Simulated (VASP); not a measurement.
# Ge (Pmmn) in VASP: single point with PBE

Aim: the single point of Ge with PBE.

All numbers are computed with VASP 6.6.1; they aren't measurements. Logs are shortened: lines on timing, memory, paths and dates and some standing lists are left out, and cuts for length are marked.

**1. The cell of the first run**

The structure is orthorhombic, space group Pmmn (No. 59). The conventional cell has a = 3.301 Å, b = 3.884 Å, c = 3.123 Å, α = 90.00°, β = 90.00°, γ = 90.00°. Within 3.6 Å of Ge (site symmetry mm2) lie 12 Ge at 2.75 to 3.30 Å.

The cell was generated, and may not be a known phase.

**2. Single point, PBE**

Contents of INCAR:

```
PREC = Accurate ; ENCUT = 500
EDIFF = 1E-6 ; ISMEAR = 0
SIGMA = 0.1 ; LREAL = F
LASPH = T ; NELM = 120
ALGO = Normal ; ISIF = 2
LWAVE = F ; LCHARG = F
GGA = PE ; NBANDS = 21
GGA_COMPAT = F
```

Contents of KPOINTS:

```
regular mesh
0
Gamma
  6 6 4
```

Contents of POSCAR:

```
Ge
1.0
    3.3014792502      0.0000000000      0.0000000000
    0.0000000000      3.8836527129      0.0000000000
    0.0000000000      0.0000000000      3.1228016045
Ge
2
Direct
    0.5000000000      0.0000000000      0.6659545632
    0.0000000000      0.5000000000      0.3340454368
```

Potentials or basis: VASP PAW PBE potentials, release 64 (Ge_d).

The run is started by

```
> cat potpaw_PBE.64/Ge_d/POTCAR > POTCAR
> mpirun -np 1 vasp_std > vasp.out
```

OUTCAR:

```text
PREC = Accurate
   ENCUT = 500
   EDIFF = 1E-6
   ISMEAR = 0
   LREAL = F
   LASPH = T
   NELM = 120
   ISIF = 2
   GGA = PE

 ion  position               nearest neighbor table
   1  0.500  0.000  0.666-   2 2.75   2 2.75   2 2.75   2 2.75
   2  0.000  0.500  0.334-   1 2.75   1 2.75   1 2.75   1 2.75

  LATTYP: Found a simple orthorhombic cell.
 ALAT       =     3.1228016045
 B/A-ratio  =     1.0572170981
 C/A-ratio  =     1.2436437548

  Lattice vectors:

 A1 = (   0.0000000000,   0.0000000000,   3.1228016045)
 A2 = (   3.3014792502,   0.0000000000,   0.0000000000)
 A3 = (   0.0000000000,   3.8836527129,   0.0000000000)

Analysis of symmetry for initial positions (statically):
=====================================================================
 Subroutine PRICEL returns:
 Original cell was already a primitive cell.

 Routine SETGRP: Setting up the symmetry group for a
 simple orthorhombic supercell.

 Subroutine GETGRP returns: Found  8 space group operations
 (whereof  4 operations were pure point group operations)
 out of a pool of  8 trial point group operations.

The static configuration has the point symmetry C_2v.
 The point group associated with its full space group is D_2h.

Analysis of symmetry for dynamics (positions and initial velocities):
=====================================================================
 Subroutine PRICEL returns:
 Original cell was already a primitive cell.

 Routine SETGRP: Setting up the symmetry group for a
 simple orthorhombic supercell.

 Subroutine GETGRP returns: Found  8 space group operations
 (whereof  4 operations were pure point group operations)
 out of a pool of  8 trial point group operations.

The dynamic configuration has the point symmetry C_2v.
 The point group associated with its full space group is D_2h.

 Subroutine INISYM returns: Found  8 space group operations
 (whereof  4 operations are pure point group operations),
 and found     1 'primitive' translations

----------------------------------------------------------------------------------------

                                     Primitive cell

  volume of cell :      40.0399

  direct lattice vectors                    reciprocal lattice vectors
     3.301479250  0.000000000  0.000000000     0.302894528  0.000000000  0.000000000
     0.000000000  3.883652713  0.000000000     0.000000000  0.257489553  0.000000000
     0.000000000  0.000000000  3.122801605     0.000000000  0.000000000  0.320225274

  length of vectors
     3.301479250  3.883652713  3.122801605     0.302894528  0.257489553  0.320225274

  position of ions in fractional coordinates (direct lattice)
     0.500000000  0.000000000  0.665954563
     0.000000000  0.500000000  0.334045437

  ion indices of the primitive-cell ions
   primitive index   ion index
                 1           1
                 2           2

----------------------------------------------------------------------------------------

 KPOINTS: regular mesh

Automatic generation of k-mesh.
 Grid dimensions read from file:
 generate k-points for:    6    6    4

 Generating k-lattice:

  Cartesian coordinates                     Fractional coordinates (reciprocal lattice)
     0.050482421  0.000000000  0.000000000     0.166666667  0.000000000  0.000000000
     0.000000000  0.042914925  0.000000000     0.000000000  0.166666667  0.000000000
     0.000000000  0.000000000  0.080056319     0.000000000  0.000000000  0.250000000

  Length of vectors
     0.050482421  0.042914925  0.080056319

  Shift w.r.t. Gamma in fractional coordinates (k-lattice)
     0.000000000  0.000000000  0.000000000

 Subroutine IBZKPT returns following result:
 ===========================================

 Found     48 irreducible k-points:

 Following reciprocal coordinates:
            Coordinates               Weight
  0.000000  0.000000  0.000000      1.000000
  0.166667  0.000000  0.000000      2.000000
  0.333333  0.000000  0.000000      2.000000
  0.500000  0.000000  0.000000      1.000000
  0.000000  0.166667  0.000000      2.000000
  0.166667  0.166667  0.000000      4.000000
[... 16 lines left out ...]
  0.333333  0.166667  0.250000      8.000000
  0.500000  0.166667  0.250000      4.000000
 [... further k-points ...]
   k-points           NKPTS =     48   k-points in BZ     NKDIM =     48   number of bands    NBANDS=     21
   number of dos      NEDOS =    301   number of ions     NIONS =      2
   total plane-waves  NPLWV =  16128
   dimension x,y,z NGX =    24 NGY =   28 NGZ =   24
   dimension x,y,z NGXF=    48 NGYF=   56 NGZF=   48
   ions per type =               2
   NGX,Y,Z   is equivalent  to a cutoff of  12.09, 11.99, 12.78 a.u.
   NGXF,Y,Z  is equivalent  to a cutoff of  24.17, 23.97, 25.55 a.u.
 SYSTEM =  unknown system
   PREC   = accura    normal or accurate (medium, high low for compatibility)
   ISTART =      0    job   : 0-new  1-cont  2-samecut
   ICHARG =      2    charge: 1-file 2-atom 10-const
   ISPIN  =      1    spin polarized calculation?
   LNONCOLLINEAR =      F non collinear calculations
   LSORBIT =      F    spin-orbit coupling
   LASPH  =      T    aspherical Exc in radial PAW
   ENCUT  =  500.0 eV  36.75 Ry    6.06 a.u.   6.02  7.08  5.69*2*pi/ulx,y,z
   NELM   =    120;   NELMIN=  2; NELMDL= -5     # of ELM steps
   EDIFF  = 0.1E-05   stopping-criterion for ELM
   LREAL  =      F    real-space projection
   EDIFFG = 0.1E-04   stopping-criterion for IOM
   NSW    =      0    number of steps for IOM
   IBRION =     -1    ionic relax: 0-MD 1-quasi-New 2-CG
   NFREE  =      0    steps in history (QN), initial steepest desc. (CG)
   ISIF   =      2    stress and relaxation
   ISYM   =      2    0-nonsym 1-usesym 2-fastsym
   POTIM  = 0.5000    time-step for ionic-motion
   TEBEG  =    0.0;   TEEND  =   0.0 temperature during run
   PSTRESS=    0.0 pullay stress
   NELECT =      28.0000    total number of electrons
   NUPDOWN=      -1.0000    fix difference up-down
   EMIN   =  10.00;   EMAX   =-10.00  energy-range for DOS
   EFERMI =   0.00;   METHOD = LEGACY
   ISMEAR =     0;   SIGMA  =   0.10  broadening in eV -4-tet -1-fermi 0-gaus
   EFERMI_NEDOS =   21; number of points for ismear=-14 and -15
   IALGO  =     38    algorithm
   IMIX   =      4    mixing-type and parameters
     AMIX     =   0.40;   BMIX     =  1.00
     AMIX_MAG =   1.60;   BMIX_MAG =  1.00
  volume/ion in A,a.u.               =      20.02       135.10
  Fermi-wavevector in a.u.,A,eV,Ry     =   1.453103  2.745966 28.728814  2.111508
  Thomas-Fermi vector in A             =   2.570408
   LORBIT       =      0    0 simple, 1 ext, 2 COOP (PROOUT), +10 PAW based schemes
   GGA     = PE    functional components
   LHFCALC =     F    Hartree Fock is set to
   AEXX    =    0.0000 exact exchange contribution
   IVDW    =     0    specifies the selected vdW correction
   LEPSILON=     F    determine dielectric tensor
   LRPA    =     F    only Hartree local field effects (RPA)
 non-spin polarized calculation
 Gauss-broadening in eV      SIGMA  =   0.10
  energy-cutoff  :      500.00
  volume of cell :       40.04
 maximum number of plane-waves:      1034
   NGX = 13   NGY = 15   NGZ = 11

 number of electron      28.0000053 magnetization

 Free energy of the ion-electron system (eV)
  ---------------------------------------------------
  ext. energy  EPLUGINS =         0.00000000
  ---------------------------------------------------
  free energy    TOTEN  =        -8.44136832 eV

  energy without entropy =       -8.44011526  energy(sigma->0) =       -8.44074179

 E-fermi :   6.3864     XC(G=0): -10.9564

 val. band max:        6.3857645679   @ k =   0.0000   0.0000   0.0000
 cond. band min:       6.4704476196   @ k =   0.1667   0.0000   0.2500
 fundamental gap:      0.0846830518
 Fermi energy:         6.3863647346

 k-point     1 :       0.0000    0.0000    0.0000
  band No.  band energies     occupation
      1     -18.6271      2.00000
      2     -18.6166      2.00000
      3     -18.5801      2.00000
      4     -18.5697      2.00000
      5     -18.5550      2.00000
      6     -18.5533      2.00000
[... 13 lines left out ...]
     20      17.4746      0.00000
     21      18.8709      0.00000

 k-point     2 :       0.1667    0.0000    0.0000
  band No.  band energies     occupation
      1     -18.6248      2.00000
      2     -18.6042      2.00000
      3     -18.5886      2.00000
      4     -18.5747      2.00000
      5     -18.5579      2.00000
      6     -18.5398      2.00000
[... 13 lines left out ...]
     20      16.9867      0.00000
     21      19.5980      0.00000

 k-point     3 :       0.3333    0.0000    0.0000
  band No.  band energies     occupation
      1     -18.6152      2.00000
      2     -18.6044      2.00000
      3     -18.5889      2.00000
      4     -18.5731      2.00000
      5     -18.5635      2.00000
      6     -18.5213      2.00000
[... 13 lines left out ...]
     20      17.0149      0.00000
     21      18.8862      0.00000

 k-point     4 :       0.5000    0.0000    0.0000
  band No.  band energies     occupation
      1     -18.6020      2.00000
      2     -18.6020      2.00000
      3     -18.5958      2.00000
      4     -18.5958      2.00000
      5     -18.5338      2.00000
      6     -18.5338      2.00000
[... 13 lines left out ...]
     20      15.1182      0.00000
     21      22.2789      0.00000

 k-point     5 :       0.0000    0.1667    0.0000
  band No.  band energies     occupation
      1     -18.6202      2.00000
      2     -18.6162      2.00000
      3     -18.5800      2.00000
      4     -18.5783      2.00000
      5     -18.5575      2.00000
      6     -18.5383      2.00000
[... 13 lines left out ...]
     20      16.1001      0.00000
     21      17.8659      0.00000
[... 382 lines left out ...]
     20      17.2304      0.00000
     21      18.2983      0.00000

 k-point    22 :       0.1667    0.1667    0.2500
  band No.  band energies     occupation
      1     -18.6219      2.00000
      2     -18.5869      2.00000
      3     -18.5831      2.00000
      4     -18.5600      2.00000
      5     -18.5567      2.00000
      6     -18.5270      2.00000
[... 13 lines left out ...]
     20      17.4643      0.00000
     21      17.9451      0.00000

 k-point    23 :       0.3333    0.1667    0.2500
  band No.  band energies     occupation
      1     -18.6203      2.00000
      2     -18.5982      2.00000
      3     -18.5808      2.00000
      4     -18.5711      2.00000
      5     -18.5507      2.00000
      6     -18.5238      2.00000
[... 13 lines left out ...]
     20      16.5313      0.00000
     21      18.3030      0.00000

 k-point    24 :       0.5000    0.1667    0.2500
  band No.  band energies     occupation
      1     -18.6073      2.00000
      2     -18.6073      2.00000
      3     -18.5897      2.00000
      4     -18.5897      2.00000
      5     -18.5265      2.00000
      6     -18.5265      2.00000
[... 13 lines left out ...]
     20      14.7876      0.00000
     21      20.0083      0.00000

 [... further k-points ...]

------------------------ aborting loop because EDIFF is reached ----------------------------------------

  FORCE on cell =-STRESS in cart. coord.  units (eV):
  Direction    XX          YY          ZZ          XY          YZ          ZX
  --------------------------------------------------------------------------------------
  -------------------------------------------------------------------------------------
  Total       -0.0394717     -0.0909948     -0.1306543      0.0000000      0.0000000      0.0000000
  in kB       -1.5794398     -3.6411113     -5.2280665      0.0000000      0.0000000      0.0000000
  external PRESSURE =      -3.4828725 kB  Pullay stress =       0.0000000 kB

 VOLUME and BASIS-vectors are now :
 -----------------------------------------------------------------------------
  energy-cutoff  :      500.00
  volume of cell :       40.04
      direct lattice vectors                 reciprocal lattice vectors
     3.301479250  0.000000000  0.000000000     0.302894528  0.000000000  0.000000000
     0.000000000  3.883652713  0.000000000     0.000000000  0.257489553  0.000000000
     0.000000000  0.000000000  3.122801605     0.000000000  0.000000000  0.320225274

 POSITION                                       TOTAL-FORCE (eV/Angst)
 -----------------------------------------------------------------------------------
      1.65074      0.00000      2.07964         0.000000      0.000000      0.016247
      0.00000      1.94183      1.04316         0.000000      0.000000     -0.016247
 -----------------------------------------------------------------------------------
    total drift:                                0.000000      0.000000     -0.000000

  FREE ENERGIE OF THE ION-ELECTRON SYSTEM (eV)
  ---------------------------------------------------
  free  energy   TOTEN  =        -8.4413683223 eV

  energy  without entropy=       -8.4401152551  energy(sigma->0) =       -8.44074179
```

Wall time 22 s (1 thread of Intel Xeon 8481C, shared host); peak memory 0.15 GiB.

What came out:

```yaml
Free_energy: -8.4414 eV
Pressure: -0.3 GPa
Largest_force: 0.016 eV/Å
Band_gap_on_the_k_mesh: zero (bands 14 and 15 overlap by 4.91 eV)
```

Forces in eV/Å, atoms in the order of the input:
```
Ge   0.000  0.000  0.016
Ge   0.000  0.000 -0.016
```

Caveat: the k points lie up to 0.50 Å⁻¹ apart, too coarse for converged energies and pressures of a metal.

The gap in the log of VASP goes by the Fermi energy; the results here count the filled bands.